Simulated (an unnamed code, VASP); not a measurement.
**CuNi2 in VASP and in the unnamed code**

INCAR

```
PREC = Accurate
ENCUT = 600
EDIFF = 1E-6
ISMEAR = 0
SIGMA = 0.1
LREAL = F
LASPH = T
NELM = 150
ALGO = Normal
ISIF = 3
LWAVE = F
LCHARG = F
ISPIN = 2
MAGMOM = 0 0 2 2 2 2
LORBIT = 11
LMAXMIX = 4
GGA = PE
IBRION = 2
NSW = 90
EDIFFG = -0.04
```

KPOINTS

```
regular mesh
0
Gamma
  6 6 2
```

The input POSCAR:

```
CuNi2
1.0
    2.5161685500      0.0000000000      0.0000000000
   -1.2580842800      2.1790658900      0.0000000000
    0.0000000000      0.0000000000     11.9906175700
Cu Ni
2 4
Direct
    0.3333333300      0.6666666700      0.2500000000
    0.6666666700      0.3333333300      0.7500000000
    0.3333333300      0.6666666700      0.9166666700
    0.3333333300      0.6666666700      0.5833333300
    0.6666666700      0.3333333300      0.0833333300
    0.6666666700      0.3333333300      0.4166666700
```

Input for the unnamed code:

```yaml
crystal:
  lattice:
    - [2.51616855, 0.0, 0.0]
    - [-1.25808428, 2.17906589, 0.0]
    - [0.0, 0.0, 11.99061757]
  atoms:
    - { symbol: Cu, position: [0.33333333, 0.66666667, 0.25] }
    - { symbol: Cu, position: [0.66666667, 0.33333333, 0.75] }
    - { symbol: Ni, position: [0.33333333, 0.66666667, 0.91666667], spin: 2.0 }
    - { symbol: Ni, position: [0.33333333, 0.66666667, 0.58333333], spin: 2.0 }
    - { symbol: Ni, position: [0.66666667, 0.33333333, 0.08333333], spin: 2.0 }
    - { symbol: Ni, position: [0.66666667, 0.33333333, 0.41666667], spin: 2.0 }
basis:
  ecutwfc: 420
kpoints:
  mp_grid: { grid: [6, 6, 2] }
hamiltonian:
  xc: pbe
scf:
  occupations: { method: gaussian, width: 0.1 }
  lower_state_search: "off"
output:
  forces: true
  stress: true
  eigenvalues: true
  populations: true
magnetization:
  spin_polarized: true
relax:
  adjacent_minimum: "off"
  f_tol: 0.04
  max_steps: 70
  cell: { stress_tol: 0.4 }
```

Alike in both runs: task relaxation of cell and atoms; functional PBE; k mesh 6 × 6 × 2; occupations gaussian, width 0.1 eV; collinear spin.

|  | VASP | unnamed code |
| --- | --- | --- |
| version | VASP 6.6.1 | unnamed code |
| potentials or method | VASP PAW PBE potentials, release 64 (Cu, Ni) | scalar-relativistic, plane waves, PAW |
| plane-wave cutoff (eV) | 600 | 420 |
| valence electrons in the cell | 62 | 110 |

|  | VASP | unnamed code | unnamed code less VASP |
| --- | --- | --- | --- |
| gap on the k mesh at the Fermi level, each at its own relaxed structure (eV) | none | none | - |
| net moment per atom (μB) | 0.35 | 0.36 | +0.002 |
| size of the moment on the site where the two differ most (μB) | 0.54 | 0.57 | +0.024 |
| relaxed volume (Å³/atom) | 11.24 | 11.23 | -0.005 |
| relaxed length of the cell vector where the two differ most in proportion (Å) | 12.476 | 12.468 | -0.0078 |

Site moments also hang on the region over which each program counts them. A gap of «none» marks a metal or a gap that the smearing closes. VASP's potentials hold 62 valence electrons a cell and the unnamed code's 110, so a difference there can come from the potentials and not from the codes.

The k mesh is coarse, so the values compare programs but aren't converged.

Run times:

|  | VASP | unnamed code |
| --- | --- | --- |
| wall time | not given | 57 s |
| run on | 1 core | 1 thread |
| processor | AMD EPYC 9R45 (Zen 5) | Arm Neoverse V1 |
| launch command | `mpirun -np 1 vasp_std > vasp.out` | `dft run input.yaml --threads 1 --pin off --max-ram 2560MiB --backend cpu --events-out ev --progress --plain --runs-dir out` |

Each run was timed once on a shared host, so it is rough. The unnamed code's time covers its whole relaxation, of 5 steps. The unnamed code was a development build.
